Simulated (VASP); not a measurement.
# Si3Ru4 (Pm-3m) in VASP: notebook

Si3Ru4 is run at these levels: PBE; tasks: single point, relaxation of cell and atoms.

All numbers are computed with VASP 6.6.1; they aren't measurements. Logs are shortened: lines on timing, memory, paths and dates and some standing lists are left out, and cuts for length are marked.

### Step 1. The cell of the first run

Symmetry: Pm-3m, No. 221, cubic system. The conventional cell has a = 4.914 Å, b = 4.914 Å, c = 4.914 Å, α = 90.00°, β = 90.00°, γ = 90.00°. Within 3.2 Å of Si (site symmetry 4/mmm) lie 4 Ru at 2.46 Å. Ru (site symmetry 4/mmm) has 4 Si at 2.46 Å and 2 Ru at 2.46 Å within 3.2 Å. Ru (site symmetry m-3m) has 6 Ru at 2.46 Å within 3.2 Å.

### Step 2. Single point, PBE

Contents of INCAR:

```
PREC = Accurate ; ENCUT = 500
EDIFF = 1E-6 ; ISMEAR = 0
SIGMA = 0.2 ; LREAL = False
LASPH = True ; NELM = 120
ALGO = Normal ; ISIF = 2
LWAVE = False ; LCHARG = False
GGA = PE ; NBANDS = 43
GGA_COMPAT = False
```

Contents of KPOINTS:

```
Automatic mesh
0
Gamma
  3 3 3
```

Contents of POSCAR:

```
Si3Ru4
1.0
    4.9135517353      0.0000000000      0.0000000000
    0.0000000000      4.9135517353      0.0000000000
    0.0000000000      0.0000000000      4.9135517353
Si Ru
3 4
Direct
    0.5000000000      0.0000000000      0.0000000000
    0.0000000000      0.5000000000      0.0000000000
    0.0000000000      0.0000000000      0.5000000000
    0.0000000000      0.5000000000      0.5000000000
    0.5000000000      0.0000000000      0.5000000000
    0.5000000000      0.5000000000      0.0000000000
    0.5000000000      0.5000000000      0.5000000000
```

Potentials or basis: VASP PAW PBE potentials, release 64 (Si, Ru_pv).

The run is started by

```
$ cat potpaw_PBE.64/Si/POTCAR potpaw_PBE.64/Ru_pv/POTCAR > POTCAR
$ mpirun -np 1 vasp_std > vasp.out
```

OUTCAR:

```text
PREC = Accurate
   ENCUT = 500
   EDIFF = 1E-6
   ISMEAR = 0
   LREAL = False
   LASPH = True
   NELM = 120
   ISIF = 2
   GGA = PE

 ion  position               nearest neighbor table
   1  0.500  0.000  0.000-   5 2.46   6 2.46   5 2.46   6 2.46
   2  0.000  0.500  0.000-   4 2.46   6 2.46   4 2.46   6 2.46
   3  0.000  0.000  0.500-   4 2.46   5 2.46   4 2.46   5 2.46
   4  0.000  0.500  0.500-   2 2.46   3 2.46   7 2.46   2 2.46   3 2.46   7 2.46
   5  0.500  0.000  0.500-   1 2.46   3 2.46   7 2.46   1 2.46   7 2.46   3 2.46
   6  0.500  0.500  0.000-   1 2.46   2 2.46   7 2.46   7 2.46   1 2.46   2 2.46
   7  0.500  0.500  0.500-   4 2.46   5 2.46   6 2.46   6 2.46   5 2.46   4 2.46

  LATTYP: Found a simple cubic cell.
 ALAT       =     4.9135517353

  Lattice vectors:

 A1 = (   4.9135517353,   0.0000000000,   0.0000000000)
 A2 = (   0.0000000000,   4.9135517353,   0.0000000000)
 A3 = (   0.0000000000,   0.0000000000,   4.9135517353)

Analysis of symmetry for initial positions (statically):
=====================================================================
 Subroutine PRICEL returns:
 Original cell was already a primitive cell.

 Routine SETGRP: Setting up the symmetry group for a
 simple cubic supercell.

 Subroutine GETGRP returns: Found 48 space group operations
 (whereof 48 operations were pure point group operations)
 out of a pool of 48 trial point group operations.

The static configuration has the point symmetry O_h .

Analysis of symmetry for dynamics (positions and initial velocities):
=====================================================================
 Subroutine PRICEL returns:
 Original cell was already a primitive cell.

 Routine SETGRP: Setting up the symmetry group for a
 simple cubic supercell.

 Subroutine GETGRP returns: Found 48 space group operations
 (whereof 48 operations were pure point group operations)
 out of a pool of 48 trial point group operations.

The dynamic configuration has the point symmetry O_h .

 Subroutine INISYM returns: Found 48 space group operations
 (whereof 48 operations are pure point group operations),
 and found     1 'primitive' translations

----------------------------------------------------------------------------------------

                                     Primitive cell

  volume of cell :     118.6278

  direct lattice vectors                    reciprocal lattice vectors
     4.913551735  0.000000000  0.000000000     0.203518769  0.000000000  0.000000000
     0.000000000  4.913551735  0.000000000     0.000000000  0.203518769  0.000000000
     0.000000000  0.000000000  4.913551735     0.000000000  0.000000000  0.203518769

  length of vectors
     4.913551735  4.913551735  4.913551735     0.203518769  0.203518769  0.203518769

  position of ions in fractional coordinates (direct lattice)
     0.500000000  0.000000000  0.000000000
     0.000000000  0.500000000  0.000000000
     0.000000000  0.000000000  0.500000000
     0.000000000  0.500000000  0.500000000
     0.500000000  0.000000000  0.500000000
     0.500000000  0.500000000  0.000000000
     0.500000000  0.500000000  0.500000000

  ion indices of the primitive-cell ions
   primitive index   ion index
                 1           1
                 2           2
                 3           3
                 4           4
                 5           5
                 6           6
                 7           7

----------------------------------------------------------------------------------------

 KPOINTS: Automatic mesh

Automatic generation of k-mesh.
 Grid dimensions read from file:
 generate k-points for:    3    3    3

 Generating k-lattice:

  Cartesian coordinates                     Fractional coordinates (reciprocal lattice)
     0.067839590  0.000000000  0.000000000     0.333333333  0.000000000  0.000000000
     0.000000000  0.067839590  0.000000000     0.000000000  0.333333333  0.000000000
     0.000000000  0.000000000  0.067839590     0.000000000  0.000000000  0.333333333

  Length of vectors
     0.067839590  0.067839590  0.067839590

  Shift w.r.t. Gamma in fractional coordinates (k-lattice)
     0.000000000  0.000000000  0.000000000

 Subroutine IBZKPT returns following result:
 ===========================================

 Found      4 irreducible k-points:

 Following reciprocal coordinates:
            Coordinates               Weight
  0.000000  0.000000  0.000000      1.000000
  0.333333  0.000000  0.000000      6.000000
  0.333333  0.333333  0.000000     12.000000
  0.333333  0.333333  0.333333      8.000000
   k-points           NKPTS =      4   k-points in BZ     NKDIM =      4   number of bands    NBANDS=     43
   number of dos      NEDOS =    301   number of ions     NIONS =      7
   total plane-waves  NPLWV =  46656
   dimension x,y,z NGX =    36 NGY =   36 NGZ =   36
   dimension x,y,z NGXF=    72 NGYF=   72 NGZF=   72
   ions per type =               3   4
   NGX,Y,Z   is equivalent  to a cutoff of  12.18, 12.18, 12.18 a.u.
   NGXF,Y,Z  is equivalent  to a cutoff of  24.36, 24.36, 24.36 a.u.
 SYSTEM =  unknown system
   PREC   = accura    normal or accurate (medium, high low for compatibility)
   ISTART =      0    job   : 0-new  1-cont  2-samecut
   ICHARG =      2    charge: 1-file 2-atom 10-const
   ISPIN  =      1    spin polarized calculation?
   LNONCOLLINEAR =      F non collinear calculations
   LSORBIT =      F    spin-orbit coupling
   LASPH  =      T    aspherical Exc in radial PAW
   ENCUT  =  500.0 eV  36.75 Ry    6.06 a.u.   8.96  8.96  8.96*2*pi/ulx,y,z
   NELM   =    120;   NELMIN=  2; NELMDL= -5     # of ELM steps
   EDIFF  = 0.1E-05   stopping-criterion for ELM
   LREAL  =      F    real-space projection
   EDIFFG = 0.1E-04   stopping-criterion for IOM
   NSW    =      0    number of steps for IOM
   IBRION =     -1    ionic relax: 0-MD 1-quasi-New 2-CG
   NFREE  =      0    steps in history (QN), initial steepest desc. (CG)
   ISIF   =      2    stress and relaxation
   ISYM   =      2    0-nonsym 1-usesym 2-fastsym
   POTIM  = 0.5000    time-step for ionic-motion
   TEBEG  =    0.0;   TEEND  =   0.0 temperature during run
   PSTRESS=    0.0 pullay stress
   NELECT =      68.0000    total number of electrons
   NUPDOWN=      -1.0000    fix difference up-down
   EMIN   =  10.00;   EMAX   =-10.00  energy-range for DOS
   EFERMI =   0.00;   METHOD = LEGACY
   ISMEAR =     0;   SIGMA  =   0.20  broadening in eV -4-tet -1-fermi 0-gaus
   EFERMI_NEDOS =   21; number of points for ismear=-14 and -15
   IALGO  =     38    algorithm
   IMIX   =      4    mixing-type and parameters
     AMIX     =   0.40;   BMIX     =  1.00
     AMIX_MAG =   1.60;   BMIX_MAG =  1.00
  volume/ion in A,a.u.               =      16.95       114.36
  Fermi-wavevector in a.u.,A,eV,Ry     =   1.359927  2.569889 25.162635  1.849401
  Thomas-Fermi vector in A             =   2.486633
   LORBIT       =      0    0 simple, 1 ext, 2 COOP (PROOUT), +10 PAW based schemes
   GGA     = PE    functional components
   LHFCALC =     F    Hartree Fock is set to
   AEXX    =    0.0000 exact exchange contribution
   IVDW    =     0    specifies the selected vdW correction
   LEPSILON=     F    determine dielectric tensor
   LRPA    =     F    only Hartree local field effects (RPA)
 non-spin polarized calculation
 Gauss-broadening in eV      SIGMA  =   0.20
  energy-cutoff  :      500.00
  volume of cell :      118.63
 maximum number of plane-waves:      3018
 NGX is ok and might be reduce to    36
   NGX = 17   NGY = 17   NGZ = 17

 number of electron      68.0000021 magnetization

 Free energy of the ion-electron system (eV)
  ---------------------------------------------------
  ext. energy  EPLUGINS =         0.00000000
  ---------------------------------------------------
  free energy    TOTEN  =       -49.17580858 eV

  energy without entropy =      -49.03067484  energy(sigma->0) =      -49.10324171

 E-fermi :   8.8297     XC(G=0): -11.5581

 val. band max:        8.7341859077   @ k =   0.3333   0.3333   0.0000
 cond. band min:       8.9184809324   @ k =   0.3333   0.3333   0.0000
 fundamental gap:      0.1842950247
 Fermi energy:         8.8297421670

 k-point     1 :       0.0000    0.0000    0.0000
  band No.  band energies     occupation
      1     -34.5690      2.00000
      2     -34.5690      2.00000
      3     -34.5690      2.00000
      4     -33.6911      2.00000
      5     -33.6911      2.00000
      6     -33.6911      2.00000
[... 35 lines left out ...]
     42      10.9973      0.00000
     43      11.0496      0.00000

 k-point     2 :       0.3333    0.0000    0.0000
  band No.  band energies     occupation
      1     -34.5655      2.00000
      2     -34.5655      2.00000
      3     -34.3147      2.00000
      4     -33.6935      2.00000
      5     -33.6935      2.00000
      6     -33.6921      2.00000
[... 35 lines left out ...]
     42      11.7282      0.00000
     43      11.9046      0.00000

 k-point     3 :       0.3333    0.3333    0.0000
  band No.  band energies     occupation
      1     -34.5619      2.00000
      2     -34.3116      2.00000
      3     -34.3075      2.00000
      4     -33.7121      2.00000
      5     -33.6936      2.00000
      6     -33.6933      2.00000
[... 35 lines left out ...]
     42      11.6477      0.00000
     43      11.7801      0.00000

 k-point     4 :       0.3333    0.3333    0.3333
  band No.  band energies     occupation
      1     -34.3087      2.00000
      2     -34.3023      2.00000
      3     -34.3023      2.00000
      4     -33.7121      2.00000
      5     -33.7121      2.00000
      6     -33.7121      2.00000
[... 35 lines left out ...]
     42      11.6997      0.00000
     43      13.6917      0.00000

------------------------ aborting loop because EDIFF is reached ----------------------------------------

  FORCE on cell =-STRESS in cart. coord.  units (eV):
  Direction    XX          YY          ZZ          XY          YZ          ZX
  --------------------------------------------------------------------------------------
  -------------------------------------------------------------------------------------
  Total        0.0089669      0.0089669      0.0089669     -0.0000000      0.0000000     -0.0000000
  in kB        0.1211061      0.1211061      0.1211061     -0.0000000      0.0000000     -0.0000000
  external PRESSURE =       0.1211061 kB  Pullay stress =       0.0000000 kB

 VOLUME and BASIS-vectors are now :
 -----------------------------------------------------------------------------
  energy-cutoff  :      500.00
  volume of cell :      118.63
      direct lattice vectors                 reciprocal lattice vectors
     4.913551735  0.000000000  0.000000000     0.203518769  0.000000000  0.000000000
     0.000000000  4.913551735  0.000000000     0.000000000  0.203518769  0.000000000
     0.000000000  0.000000000  4.913551735     0.000000000  0.000000000  0.203518769

 POSITION                                       TOTAL-FORCE (eV/Angst)
 -----------------------------------------------------------------------------------
      2.45678      0.00000      0.00000         0.000000      0.000000      0.000000
      0.00000      2.45678      0.00000         0.000000      0.000000      0.000000
      0.00000      0.00000      2.45678         0.000000      0.000000      0.000000
      0.00000      2.45678      2.45678         0.000000      0.000000      0.000000
      2.45678      0.00000      2.45678         0.000000      0.000000      0.000000
      2.45678      2.45678      0.00000         0.000000      0.000000      0.000000
      2.45678      2.45678      2.45678         0.000000      0.000000      0.000000
 -----------------------------------------------------------------------------------
    total drift:                                0.000000      0.000000      0.000000

  FREE ENERGIE OF THE ION-ELECTRON SYSTEM (eV)
  ---------------------------------------------------
  free  energy   TOTEN  =       -49.1758085792 eV

  energy  without entropy=      -49.0306748441  energy(sigma->0) =      -49.10324171
```

It took 18 s on 1 thread of Intel Xeon Platinum 8259CL at 2.50GHz (Skylake/Cascade Lake), shared host; peak memory 0.2 GiB.

Results:

```
Free energy            : -49.1758 eV
Pressure               : 0.0 GPa
Band gap on the k mesh : zero (band 34 reaches 9.11 eV, above the bottom of band 35 at 8.52 eV)
```

Caveat: the k points lie up to 0.43 Å⁻¹ apart.

### Step 3. Single point, PBE

This run uses another cell than the first one, of 15.34 Å³/atom, 0.905 times its volume.

Contents of INCAR:

```
ALGO = Normal
EDIFF = 1E-6
ENCUT = 500
GGA = PE
GGA_COMPAT = False
ISIF = 2
ISMEAR = 0
LASPH = True
LCHARG = False
LREAL = False
LWAVE = False
NBANDS = 43
NELM = 120
PREC = Accurate
SIGMA = 0.2
```

Contents of KPOINTS:

```
k-points
0
Gamma
  4 4 4
```

Contents of POSCAR:

```
Si3Ru4
1.0
    4.7535837652      0.0000000000      0.0000000000
    0.0000000000      4.7535837652      0.0000000000
    0.0000000000      0.0000000000      4.7535837652
Si Ru
3 4
Direct
    0.5000000000      0.0000000000      0.0000000000
    0.0000000000      0.5000000000      0.0000000000
    0.0000000000      0.0000000000      0.5000000000
    0.0000000000      0.0000000000      0.0000000000
    0.0000000000      0.5000000000      0.5000000000
    0.5000000000      0.0000000000      0.5000000000
    0.5000000000      0.5000000000      0.0000000000
```

Potentials or basis: VASP PAW PBE potentials, release 64 (Si, Ru_pv).

The run is started by

```
$ cat potpaw_PBE.64/Si/POTCAR potpaw_PBE.64/Ru_pv/POTCAR > POTCAR
$ mpirun -np 1 vasp_std > vasp.out
```

Run time: 46 s. Hardware: 1 thread of Intel Xeon Platinum 8259CL at 2.50GHz (Skylake/Cascade Lake), shared host; peak memory 0.21 GiB.

Results (log left out):

| Item | Value |
| --- | --- |
| Free energy | -51.0941 eV |
| Pressure | 0.6 GPa |
| Band gap on the k mesh | zero (band 34 reaches 10.03 eV, above the bottom of band 35 at 9.49 eV) |

Levels at points of the mesh, in eV from the Fermi level:
```
           k point  band 30  band 31  band 32  band 33  band 34  band 35  band 36  band 37  band 38  band 39
(0.00, 0.00, 0.00)    -0.68    -0.08    -0.08    -0.08     0.43     0.43     0.43     0.58     0.58     0.58
(0.50, 0.00, 0.00)    -1.24    -1.18    -0.70    -0.08     0.43     0.90     0.90     1.56     1.56     1.68
(0.50, 0.50, 0.00)    -0.95    -0.95    -0.75    -0.31    -0.09     0.27     0.27     2.02     2.87     2.97
(0.50, 0.50, 0.50)    -0.37    -0.37    -0.37    -0.19    -0.11    -0.11    -0.11     1.13     2.17     2.17
```

### Step 4. Relaxation of cell and atoms, PBE

This run uses another cell than the first one, of 17.38 Å³/atom, 1.026 times its volume.

Contents of INCAR:

```
SYSTEM = Si3Ru4
PREC = Accurate
ENCUT = 500
EDIFF = 1E-7
ISMEAR = 0
SIGMA = 0.2
LREAL = .FALSE.
LASPH = .TRUE.
NELM = 120
ALGO = Normal
ISIF = 3
LWAVE = .FALSE.
LCHARG = .FALSE.
GGA = PE
IBRION = 2
NSW = 36
EDIFFG = -0.08
GGA_COMPAT = .FALSE.
NELMIN = 4
```

Contents of KPOINTS:

```
regular mesh
0
G
  3 3 3
  0 0 0
```

Contents of POSCAR:

```
Si3Ru4
1.0
    4.9550493300      0.0000000000      0.0000000000
    0.0000000000      4.9550493300      0.0000000000
    0.0000000000      0.0000000000      4.9550493300
Si Ru
3 4
Direct
    0.5000000000      0.0000000000      0.0000000000
    0.0000000000      0.5000000000      0.0000000000
    0.0000000000      0.0000000000      0.5000000000
    0.0000000000      0.5000000000      0.5000000000
    0.5000000000      0.0000000000      0.5000000000
    0.5000000000      0.5000000000      0.0000000000
    0.5000000000      0.5000000000      0.5000000000
```

The run is started by

```
$ cat potpaw_PBE.64/Si/POTCAR potpaw_PBE.64/Ru_pv/POTCAR > POTCAR
$ mpirun -np 1 vasp_std > vasp.out
```

Run time: 100 s. Hardware: 1 thread of Intel Xeon Platinum 8259CL at 2.50GHz (Skylake/Cascade Lake), shared host; peak memory 0.21 GiB.

It converged, with:

- Free energy: -49.1770 eV
- Relaxed volume: 16.95 Å³/atom
- Relaxed cell: a = 4.914 Å, b = 4.914 Å, c = 4.914 Å, α = 90.00°, β = 90.00°, γ = 90.00°
- Space group after relaxing (to 0.05 Å): Pm-3m (No. 221)
- Energy gained by relaxing: 5.3 meV/atom
- Ionic steps: 3
- Pressure after relaxing: 0.0 GPa
- Band gap on the k mesh: zero (band 34 reaches 9.11 eV, above the bottom of band 35 at 8.52 eV)

The path:
```
step  energy change (eV)  largest force (eV/Å)  pressure (GPa)  volume (Å³)
   1              0.0000                0.0000           -3.81       121.66
   2              0.0389                0.0000            6.11       114.53
   3             -0.0369                0.0000           -0.03       118.66
```

Final structure:
```
CELL_PARAMETERS angstrom
4.91394 0.00000 0.00000
0.00000 4.91394 0.00000
0.00000 0.00000 4.91394
ATOMIC_POSITIONS crystal
Si 0.50000 0.00000 0.00000
Si 0.00000 0.50000 0.00000
Si 0.00000 0.00000 0.50000
Ru 0.00000 0.50000 0.50000
Ru 0.50000 0.00000 0.50000
Ru 0.50000 0.50000 0.00000
Ru 0.50000 0.50000 0.50000
```

Levels at points of the mesh, in eV from the Fermi level:
| k point | band 31 | band 32 | band 33 | band 34 | band 35 | band 36 |
| --- | --- | --- | --- | --- | --- | --- |
| (0.00, 0.00, 0.00) | -0.39 | -0.39 | -0.39 | 0.28 | 0.28 | 0.28 |

Caveat: the k points lie up to 0.43 Å⁻¹ apart in the final cell.

### Step 5. The runs side by side

```csv
task,cell,k mesh,gap on the mesh (eV),pressure (GPa)
single point,"a = 4.914 Å, 7 atoms",3 × 3 × 3,none,0.0
single point,"a = 4.754 Å, 7 atoms",4 × 4 × 4,none,0.6
relaxation of cell and atoms,"relaxed from a = 4.955 Å, 7 atoms",3 × 3 × 3,none,0.0
```

Alike in all rows: level PBE; potentials or basis VASP PAW PBE potentials, release 64 (Si, Ru_pv); no spin polarisation; cutoff (eV) 500; smearing gaussian 0.2 eV.

Caveats: some runs use coarse meshes.

Total energies depend on the potentials used, so only differences within one code and one set of settings carry meaning.
